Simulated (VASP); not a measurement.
# P (R32) in VASP: further runs

Runs on P. Level: PBE. Tasks: relaxation of cell and atoms, single point.

All numbers are computed with VASP 6.6.1; they aren't measurements. Logs are shortened: lines on timing, memory, paths and dates and some standing lists are left out, and cuts for length are marked.

## (1) The cell of the first run

It takes space group R32 (No. 155, trigonal). The conventional cell has a = 7.121 Å, b = 7.121 Å, c = 8.482 Å, α = 90.00°, β = 90.00°, γ = 120.00°. Within 2.7 Å of P (site symmetry 1) lie 3 P at 2.04 to 2.07 Å. Within 2.7 Å of P (site symmetry 2) lie 4 P at 2.04 to 2.06 Å.

The cell was generated, and may not be a known phase.

## (2) Relaxation of cell and atoms, PBE

INCAR reads:

```
SYSTEM = P
ALGO = Normal
EDIFF = 1E-7
EDIFFG = -0.04
ENCUT = 600
GGA = PE
IBRION = 2
ISIF = 3
ISMEAR = 0
LASPH = .TRUE.
LCHARG = .FALSE.
LREAL = .FALSE.
LWAVE = .FALSE.
NELM = 60
NSW = 90
PREC = Accurate
SIGMA = 0.1
```

KPOINTS reads:

```
k-points
0
G
  3 3 3
  0 0 0
```

POSCAR reads:

```
P
1.0
    3.5602980300      2.0555390300      2.8272047100
   -3.5602980300      2.0555390300      2.8272047100
    0.0000000000     -4.1110780500      2.8272047100
P
9
Direct
    0.7512614100      0.8200319800      0.3882386700
    0.3882386700      0.7512614100      0.8200319800
    0.8200319800      0.3882386700      0.7512614100
    0.6117613300      0.1799680200      0.2487385900
    0.1799680200      0.2487385900      0.6117613300
    0.2487385900      0.6117613300      0.1799680200
    0.1460539600      0.8539460400      0.5000000000
    0.5000000000      0.1460539600      0.8539460400
    0.8539460400      0.5000000000      0.1460539600
```

Potentials or basis: VASP PAW PBE potentials, release 64 (P).

Run with:

```console
$ cat potpaw_PBE.64/P/POTCAR > POTCAR
$ mpirun -np 1 vasp_std > vasp.out
```

OUTCAR:

```text
SYSTEM = P
   EDIFF = 1E-7
   EDIFFG = -0.04
   ENCUT = 600
   GGA = PE
   IBRION = 2
   ISIF = 3
   ISMEAR = 0
   LASPH = .TRUE.
   LREAL = .FALSE.
   NELM = 60
   NSW = 90
   PREC = Accurate

 ion  position               nearest neighbor table
   1  0.751  0.820  0.388-   7 2.04   9 2.06   4 2.07   3 2.86   2 2.86   6 2.87   6 2.91
   2  0.388  0.751  0.820-   8 2.04   7 2.06   6 2.07   3 2.86   1 2.86   5 2.87   5 2.91
   3  0.820  0.388  0.751-   9 2.04   8 2.06   5 2.07   2 2.86   1 2.86   4 2.87   4 2.91
   4  0.612  0.180  0.249-   8 2.04   9 2.06   1 2.07   6 2.86   5 2.86   3 2.87   3 2.91
   5  0.180  0.249  0.612-   7 2.04   8 2.06   3 2.07   4 2.86   6 2.86   2 2.87   2 2.91
   6  0.249  0.612  0.180-   9 2.04   7 2.06   2 2.07   4 2.86   5 2.86   1 2.87   1 2.91
   7  0.146  0.854  0.500-   1 2.04   5 2.04   2 2.06   6 2.06   8 2.84   9 2.84
   8  0.500  0.146  0.854-   4 2.04   2 2.04   5 2.06   3 2.06   7 2.84   9 2.84
   9  0.854  0.500  0.146-   3 2.04   6 2.04   1 2.06   4 2.06   7 2.84   8 2.84

  LATTYP: Found a trigonal (rhomboedric) cell.
 ALAT       =     4.9893936744
 COS(alpha) =    -0.0183736636

  Lattice vectors:

 A1 = (   3.5602980300,   2.0555390300,   2.8272047100)
 A2 = (  -3.5602980300,   2.0555390300,   2.8272047100)
 A3 = (   0.0000000000,  -4.1110780500,   2.8272047100)

Analysis of symmetry for initial positions (statically):
=====================================================================
 Subroutine PRICEL returns:
 Original cell was already a primitive cell.

 Routine SETGRP: Setting up the symmetry group for a
 trigonal (rhombohedral) supercell.

 Subroutine GETGRP returns: Found  6 space group operations
 (whereof  6 operations were pure point group operations)
 out of a pool of 12 trial point group operations.

The static configuration has the point symmetry D_3 .

Analysis of symmetry for dynamics (positions and initial velocities):
=====================================================================
 Subroutine PRICEL returns:
 Original cell was already a primitive cell.

 Routine SETGRP: Setting up the symmetry group for a
 trigonal (rhombohedral) supercell.

 Subroutine GETGRP returns: Found  6 space group operations
 (whereof  6 operations were pure point group operations)
 out of a pool of 12 trial point group operations.

The dynamic configuration has the point symmetry D_3 .

 Subroutine INISYM returns: Found  6 space group operations
 (whereof  6 operations are pure point group operations),
 and found     1 'primitive' translations

----------------------------------------------------------------------------------------

                                     Primitive cell

  volume of cell :     124.1425

  direct lattice vectors                    reciprocal lattice vectors
     3.560298030  2.055539030  2.827204710     0.140437681  0.081081733  0.117902086
    -3.560298030  2.055539030  2.827204710    -0.140437681  0.081081733  0.117902086
     0.000000000 -4.111078050  2.827204710     0.000000000 -0.162163466  0.117902086

  length of vectors
     4.989393674  4.989393674  4.989393671     0.200494119  0.200494119  0.200494119

  position of ions in fractional coordinates (direct lattice)
     0.751261410  0.820031980  0.388238670
     0.388238670  0.751261410  0.820031980
     0.820031980  0.388238670  0.751261410
     0.611761330  0.179968020  0.248738590
     0.179968020  0.248738590  0.611761330
     0.248738590  0.611761330  0.179968020
     0.146053960  0.853946040  0.500000000
     0.500000000  0.146053960  0.853946040
     0.853946040  0.500000000  0.146053960

  ion indices of the primitive-cell ions
   primitive index   ion index
                 1           1
                 2           2
                 3           3
                 4           4
                 5           5
                 6           6
                 7           7
                 8           8
                 9           9

----------------------------------------------------------------------------------------

[... 48 lines left out ...]
   IVDW    =     0    specifies the selected vdW correction
   LEPSILON=     F    determine dielectric tensor
   LRPA    =     F    only Hartree local field effects (RPA)
 conjugate gradient relaxation of ions
 non-spin polarized calculation
 Gauss-broadening in eV      SIGMA  =   0.10
  energy-cutoff  :      600.00
  volume of cell :      124.14
 maximum number of plane-waves:      4154
   NGX = 19   NGY = 19   NGZ = 19

--------------------------------------- Ionic step        1  -------------------------------------------

 number of electron      44.9999997 magnetization

 Free energy of the ion-electron system (eV)
  ---------------------------------------------------
  ext. energy  EPLUGINS =         0.00000000
  ---------------------------------------------------
  free energy    TOTEN  =       -39.78431359 eV

  energy without entropy =      -39.76199390  energy(sigma->0) =      -39.77315374

 E-fermi :  10.5346     XC(G=0): -11.2604

 val. band max:       10.4961805919   @ k =  -0.3333   0.3333   0.3333
 cond. band min:      10.6246959426   @ k =   0.0000   0.0000   0.0000
 fundamental gap:      0.1285153507
 Fermi energy:        10.5345880979

 k-point     1 :       0.0000    0.0000    0.0000
  band No.  band energies     occupation
      1      -7.9646      2.00000
      2      -4.4780      2.00000
      3      -4.4780      2.00000
      4      -2.7161      2.00000
      5      -2.7161      2.00000
      6      -0.4172      2.00000
[... 209 lines left out ...]
  energy  without entropy=      -39.7619939031  energy(sigma->0) =      -39.77315374

--------------------------------------- Ionic step        2  -------------------------------------------

 number of electron      44.9999999 magnetization

 E-fermi :   4.4525     XC(G=0):  -9.1306

 val. band max:        4.4211791391   @ k =   0.3333   0.0000  -0.0000
 cond. band min:       4.5032433205   @ k =   0.3333   0.3333  -0.0000
 fundamental gap:      0.0820641814
 Fermi energy:         4.4524835742

 k-point     1 :       0.0000    0.0000    0.0000
  band No.  band energies     occupation
      1      -9.1630      2.00000
      2      -6.8611      2.00000
      3      -6.8611      2.00000
      4      -6.0585      2.00000
      5      -6.0585      2.00000
      6      -4.8883      2.00000
[... 248 lines left out ...]
  FREE ENERGIE OF THE ION-ELECTRON SYSTEM (eV)
  ---------------------------------------------------
  free  energy   TOTEN  =       -44.5762676214 eV

  energy  without entropy=      -44.5302547950  energy(sigma->0) =      -44.55326121

[... ionic steps 4 to 12 ...]

--------------------------------------- Ionic step       13  -------------------------------------------

 number of electron      45.0000001 magnetization

------------------------ aborting loop because EDIFF is reached ----------------------------------------

  FORCE on cell =-STRESS in cart. coord.  units (eV):
  Direction    XX          YY          ZZ          XY          YZ          ZX
  --------------------------------------------------------------------------------------
  -------------------------------------------------------------------------------------
  Total        0.0425716      0.0425716     -0.2022441      0.0000000     -0.0000000     -0.0000000
  in kB        0.4160025      0.4160025     -1.9762963      0.0000000     -0.0000000     -0.0000000
  external PRESSURE =      -0.3814304 kB  Pullay stress =       0.0000000 kB
[... 71 lines left out ...]
  energy  without entropy=      -44.7463423842  energy(sigma->0) =      -44.75660261

--------------------------------------- Ionic step       15  -------------------------------------------

 number of electron      45.0000002 magnetization

 Free energy of the ion-electron system (eV)
  ---------------------------------------------------
  ext. energy  EPLUGINS =         0.00000000
  ---------------------------------------------------
  free energy    TOTEN  =       -44.76806383 eV

  energy without entropy =      -44.74713214  energy(sigma->0) =      -44.75759798

 E-fermi :   7.0076     XC(G=0): -10.0580

 val. band max:        6.9305253984   @ k =  -0.3333   0.3333   0.3333
 cond. band min:       7.1112738843   @ k =   0.3333   0.3333  -0.0000
 fundamental gap:      0.1807484858
 Fermi energy:         7.0076216233

 k-point     1 :       0.0000    0.0000    0.0000
  band No.  band energies     occupation
      1      -8.7313      2.00000
      2      -5.9046      2.00000
      3      -5.9046      2.00000
      4      -4.7378      2.00000
      5      -4.7378      2.00000
      6      -2.9788      2.00000
[... 205 lines left out ...]
  FREE ENERGIE OF THE ION-ELECTRON SYSTEM (eV)
  ---------------------------------------------------
  free  energy   TOTEN  =       -44.7680638274 eV

  energy  without entropy=      -44.7471321366  energy(sigma->0) =      -44.75759798

 reached required accuracy - stopping structural energy minimisation
```

Wall time 2.1 min (1 thread of AMD EPYC 9R45 (Zen 5), shared host); peak memory 0.2 GiB.

What came out:

```yaml
Free_energy: -44.7681 eV
Relaxed_volume: 18.21 Å³/atom
Relaxed_cell: a = 5.477 Å, b = 5.477 Å, c = 5.477 Å, α = 92.48°, β = 92.48°, γ = 92.48°
Space_group_after_relaxing_to_0.1_Å: R32 (No. 155)
Energy_gained_by_relaxing: 553.8 meV/atom
Ionic_steps: 15
Pressure_after_relaxing: 0.1 GPa
Largest_force_after_relaxing: 0.030 eV/Å
Band_gap_on_the_k_mesh: zero (an odd number of electrons rules out a gap without spin polarisation)
```

Forces on the atoms (eV/Å):
```
P    0.017  0.023 -0.010
P   -0.028  0.004 -0.010
P    0.011 -0.026 -0.010
P    0.011  0.026  0.010
P    0.017 -0.023  0.010
P   -0.028 -0.004  0.010
P    0.012  0.000  0.000
P   -0.006  0.011  0.000
P   -0.006 -0.011  0.000
```

The path:
| step | energy change (eV) | largest force (eV/Å) | pressure (GPa) | volume (Å³) |
| --- | --- | --- | --- | --- |
| 1 | 0.0000 | 3.1418 | 43.83 | 124.14 |
| 2 | -2.8656 | 0.9156 | -10.66 | 205.02 |
| 3 | -4.7920 | 0.4231 | -0.33 | 164.06 |
| 4 | -4.7932 | 0.4218 | 0.09 | 163.19 |
| 5 | -4.8563 | 0.3849 | -0.07 | 163.70 |
| 6 | -4.8946 | 0.2642 | 0.02 | 164.95 |
| 7 | -4.9102 | 0.2142 | -0.13 | 164.50 |
| 8 | -4.9104 | 0.2012 | -0.13 | 164.55 |
| 9 | -4.9305 | 0.1751 | 0.02 | 164.29 |
| 10 | -4.9617 | 0.2057 | 0.48 | 163.51 |
| 11 | -4.9752 | 0.0882 | -0.57 | 165.25 |
| 12 | -4.9752 | 0.0882 | -0.57 | 165.25 |
| 13 | -4.9824 | 0.0493 | -0.04 | 163.96 |
| 14 | -4.9825 | 0.0517 | 0.03 | 163.80 |
| 15 | -4.9838 | 0.0302 | 0.12 | 163.85 |

Final structure:
```
P
1.0
     3.95594    2.28396    3.02239
    -3.95594    2.28396    3.02239
     0.00000   -4.56792    3.02239
P
9
Direct
  0.73079 0.80820 0.38666
  0.38666 0.73079 0.80820
  0.80820 0.38666 0.73079
  0.61334 0.19180 0.26921
  0.19180 0.26921 0.61334
  0.26921 0.61334 0.19180
  0.12883 0.87117 0.50000
  0.50000 0.12883 0.87117
  0.87117 0.50000 0.12883
```

Caveat: the k points lie up to 0.38 Å⁻¹ apart in the final cell, too coarse for converged energies and pressures of a metal; the volume moved by over 15 % at a fixed basis, so the end points are rough; an odd number of electrons without spin polarisation forces a metal; a magnetic or distorted state may lie lower.

## (3) Single point, PBE

This run uses another cell than the first one, of 18.23 Å³/atom.

INCAR reads:

```
PREC = Accurate
ENCUT = 520
EDIFF = 1E-7
ISMEAR = 0
SIGMA = 0.1
LREAL = F
LASPH = T
NELM = 60
ALGO = Normal
ISIF = 2
LWAVE = F
LCHARG = T
GGA = PE
LELF = T
LVHAR = T
NBANDS = 32
```

KPOINTS reads:

```
regular mesh
0
Gamma
  6 6 6
```

POSCAR reads:

```
P
1.0
    3.9547998327      2.2833047480      3.0283058468
   -3.9547998327      2.2833047480      3.0283058468
    0.0000000000     -4.5666094960      3.0283058468
P
9
Direct
    0.7283434710      0.8091485809      0.3876725831
    0.3876725831      0.7283434710      0.8091485809
    0.8091485809      0.3876725831      0.7283434710
    0.6123274169      0.1908514191      0.2716565290
    0.1908514191      0.2716565290      0.6123274169
    0.2716565290      0.6123274169      0.1908514191
    0.1263088713      0.8736911287      0.5000000000
    0.5000000000      0.1263088713      0.8736911287
    0.8736911287      0.5000000000      0.1263088713
```

Potentials or basis: VASP PAW PBE potentials, release 64 (P).

Run with:

```console
$ cat potpaw_PBE.64/P/POTCAR > POTCAR
$ mpirun -np 1 vasp_std > vasp.out
```

Run time: 77 s. Hardware: 1 thread of AMD EPYC 9R45 (Zen 5), shared host; peak memory 0.27 GiB.

The run converged. Its results:

| Item | Value |
| --- | --- |
| Free energy | -44.9652 eV |
| Pressure | -0.2 GPa |
| Largest force | 0.034 eV/Å |
| Band gap on the k mesh | zero (an odd number of electrons rules out a gap without spin polarisation) |

Forces in eV/Å, atoms in the order of the input:
```
P    0.006  0.027  0.019
P   -0.026 -0.008  0.019
P    0.020 -0.019  0.019
P    0.020  0.019 -0.019
P    0.006 -0.027 -0.019
P   -0.026  0.008 -0.019
P   -0.010  0.000  0.000
P    0.005 -0.009  0.000
P    0.005  0.009  0.000
```

Stress tensor (GPa, compression positive):
```
-0.20  0.00  0.00
 0.00 -0.20  0.00
 0.00  0.00 -0.31
```

Levels at points of the mesh, in eV from the Fermi level:
| k point | band 19 | band 20 | band 21 | band 22 | band 23 | band 24 | band 25 | band 26 |
| --- | --- | --- | --- | --- | --- | --- | --- | --- |
| (0.00, 0.00, 0.00) | -1.97 | -1.42 | -1.42 | -0.72 | 0.13 | 0.21 | 0.21 | 1.37 |
| (0.50, 0.00, 0.00) | -2.23 | -2.08 | -1.90 | -0.50 | 0.20 | 0.73 | 1.25 | 1.75 |
| (0.50, 0.50, 0.00) | -2.27 | -2.27 | -0.96 | -0.78 | -0.08 | 0.84 | 0.84 | 1.08 |
| (0.50, 0.50, 0.50) | -2.19 | -2.02 | -1.56 | -1.56 | -0.96 | -0.96 | 0.27 | 0.27 |

Caveat: an odd number of electrons without spin polarisation forces a metal; a magnetic or distorted state may lie lower.

## (4) Relaxation of cell and atoms, PBE

This run uses another cell than the first one, of 18.33 Å³/atom.

INCAR reads:

```
SYSTEM = P
  ALGO = Normal
  EDIFF = 1E-7
  EDIFFG = -0.01
  ENCUT = 600
  GGA = PE
  IBRION = 2
  ISIF = 3
  ISMEAR = 0
  LASPH = .TRUE.
  LCHARG = .FALSE.
  LREAL = .FALSE.
  LWAVE = .FALSE.
  NELM = 80
  NSW = 100
  PREC = Accurate
  SIGMA = 0.1
```

KPOINTS reads:

```
k-points
0
G
  6 6 6
  0 0 0
```

POSCAR reads:

```
P
1.0
    3.9710738724      2.2927005692      3.0202319941
   -3.9710738724      2.2927005692      3.0202319941
    0.0000000000     -4.5854011384      3.0202319941
P
9
Direct
    0.7304444720      0.8067234457      0.3839957093
    0.3839957093      0.7304444720      0.8067234457
    0.8067234457      0.3839957093      0.7304444720
    0.6160042907      0.1932765543      0.2695555280
    0.1932765543      0.2695555280      0.6160042907
    0.2695555280      0.6160042907      0.1932765543
    0.1291334995      0.8708665005      0.5000000000
    0.5000000000      0.1291334995      0.8708665005
    0.8708665005      0.5000000000      0.1291334995
```

Run with:

```console
$ cat potpaw_PBE.64/P/POTCAR > POTCAR
$ mpirun -np 1 vasp_std > vasp.out
```

It took 10 min on 1 thread of AMD EPYC 9R45 (Zen 5), shared host; peak memory 0.35 GiB.

Results (log left out):

* Free energy: -44.9670 eV
* Relaxed volume: 18.20 Å³/atom
* Relaxed cell: a = 5.477 Å, b = 5.477 Å, c = 5.477 Å, α = 92.49°, β = 92.49°, γ = 92.49°
* Space group after relaxing (to 0.1 Å): R32 (No. 155)
* Energy gained by relaxing: 1.3 meV/atom
* Ionic steps: 12
* Pressure after relaxing: 0.0 GPa
* Largest force after relaxing: 0.007 eV/Å
* Band gap on the k mesh: zero (an odd number of electrons rules out a gap without spin polarisation)

Forces on the atoms (eV/Å):
```
P   -0.005 -0.001  0.005
P    0.004 -0.004  0.005
P    0.001  0.005  0.005
P    0.001 -0.005 -0.005
P   -0.005  0.001 -0.005
P    0.004  0.004 -0.005
P    0.007  0.000  0.000
P   -0.004  0.006  0.000
P   -0.004 -0.006  0.000
```

The path:
```csv
step,energy change (eV),largest force (eV/Å),pressure (GPa),volume (Å³)
1,0.0000,0.1221,-0.11,164.99
2,-0.0051,0.0828,-0.04,164.68
3,-0.0091,0.0494,0.15,164.05
4,-0.0103,0.0288,-0.09,164.49
5,-0.0104,0.0314,-0.16,164.63
6,-0.0110,0.0205,0.01,164.20
7,-0.0110,0.0208,0.02,164.19
8,-0.0112,0.0132,-0.01,164.18
9,-0.0113,0.0162,-0.05,164.17
10,-0.0113,0.0141,-0.04,164.17
11,-0.0114,0.0102,0.01,163.97
12,-0.0115,0.0074,0.05,163.81
```

Final structure:
```yaml
crystal:
  lattice:
    - [3.95615, 2.28408, 3.02140]
    - [-3.95615, 2.28408, 3.02140]
    - [0.00000, -4.56817, 3.02140]
  atoms:
    - { symbol: P, position: [0.72865, 0.80927, 0.38652] }
    - { symbol: P, position: [0.38652, 0.72865, 0.80927] }
    - { symbol: P, position: [0.80927, 0.38652, 0.72865] }
    - { symbol: P, position: [0.61348, 0.19073, 0.27135] }
    - { symbol: P, position: [0.19073, 0.27135, 0.61348] }
    - { symbol: P, position: [0.27135, 0.61348, 0.19073] }
    - { symbol: P, position: [0.12590, 0.87410, 0.50000] }
    - { symbol: P, position: [0.50000, 0.12590, 0.87410] }
    - { symbol: P, position: [0.87410, 0.50000, 0.12590] }
```

Levels at points of the mesh, in eV from the Fermi level:
```
           k point  band 19  band 20  band 21  band 22  band 23  band 24  band 25  band 26
(0.00, 0.00, 0.00)    -1.93    -1.44    -1.44    -0.72     0.14     0.19     0.19     1.39
(0.50, 0.00, 0.00)    -2.26    -2.09    -1.92    -0.49     0.20     0.73     1.26     1.73
(0.50, 0.50, 0.00)    -2.29    -2.26    -0.97    -0.79    -0.07     0.84     0.86     1.06
(0.50, 0.50, 0.50)    -2.19    -1.99    -1.57    -1.57    -0.97    -0.97     0.27     0.27
```

Caveat: an odd number of electrons without spin polarisation forces a metal; a magnetic or distorted state may lie lower.

## (5) Summary

| task | cell | k mesh | cutoff (eV) | gap on the mesh (eV) | pressure (GPa) | relaxed volume (Å³/atom) | largest force (eV/Å) |
| --- | --- | --- | --- | --- | --- | --- | --- |
| relaxation of cell and atoms | relaxed from a = 4.989 Å, angles 91.1°, 9 atoms, atomic positions A | 3 × 3 × 3 | 600 | none | 0.1 | 18.21 | 0.03 |
| single point | a = 5.479 Å, angles 92.4°, 9 atoms, atomic positions B | 6 × 6 × 6 | 520 | none | -0.2 | - | 0.03 |
| relaxation of cell and atoms | relaxed from a = 5.491 Å, angles 92.6°, 9 atoms, atomic positions C | 6 × 6 × 6 | 600 | none | 0.0 | 18.20 | 0.01 |

Alike in all rows: level PBE; potentials or basis VASP PAW PBE potentials, release 64 (P); no spin polarisation; smearing gaussian 0.1 eV.

Caveats: some runs use coarse meshes; an odd number of electrons without spin polarisation forces a metal; a magnetic or distorted state may lie lower; the volume moved by over 15 % at a fixed basis, so the end points are rough (at least some runs).

Total energies depend on the potentials used, so only differences within one code and one set of settings carry meaning.

The gap in the log of VASP goes by the Fermi energy; the results here count the filled bands.